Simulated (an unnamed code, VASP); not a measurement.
**Ir in VASP and in the unnamed code**

```
CELL_PARAMETERS angstrom
2.53127 0.00000 0.00000
-1.26563 2.19214 0.00000
0.00000 0.00000 4.28380
ATOMIC_POSITIONS crystal
Ir 0.66667 0.33333 0.75000
Ir 0.33333 0.66667 0.25000
```

Change from the starting cell: strain -0.080 along x and y, -0.040 along z, atoms carried along.

Alike in both runs: task single point; functional PBEsol; k mesh 18 × 18 × 12; occupations gaussian, width 0.15 eV; no spin polarisation.

|  | VASP | unnamed code |
| --- | --- | --- |
| version | VASP 6.6.1 | unnamed code |
| potentials or method | VASP PAW PBE potentials, release 64 (Ir) | scalar-relativistic, plane waves, PAW |
| plane-wave cutoff (eV) | 520 | 420 |
| valence electrons in the cell | 18 | 34 |

VASP gave:

- gap on the k mesh at the Fermi level (eV): none
- pressure (GPa): 105.1
- traceless stress, the component that is largest in VASP (GPa): -21.41

Task: What did the unnamed code give for the same quantities?

Result: gap on the k mesh at the Fermi level (eV): none; pressure (GPa): 101.6; traceless stress, the component that is largest in VASP (GPa): -21.34.

VASP's potentials were made for PBE, not for PBEsol. A gap of «none» marks a metal or a gap that the smearing closes. Both programs put the cell under a high pressure, so it lies far from rest at this level. VASP's potentials hold 18 valence electrons a cell and the unnamed code's 34, so a difference there can come from the potentials and not from the codes.

Neither program's run includes spin-orbit coupling. Noted on VASP's run: the cell as given lies far from equilibrium.

How long it took:

- unnamed code: 6.2 s of wall time on 1 thread of an Arm Neoverse V1, started by `dft run input.yaml --threads 1 --pin off --max-ram 2560MiB --backend cpu --events-out ev --progress --plain --runs-dir out`.

Each time is that of a single run on a shared host, so it is rough. A run may also have computed things that aren't shown. The unnamed code was a development build.
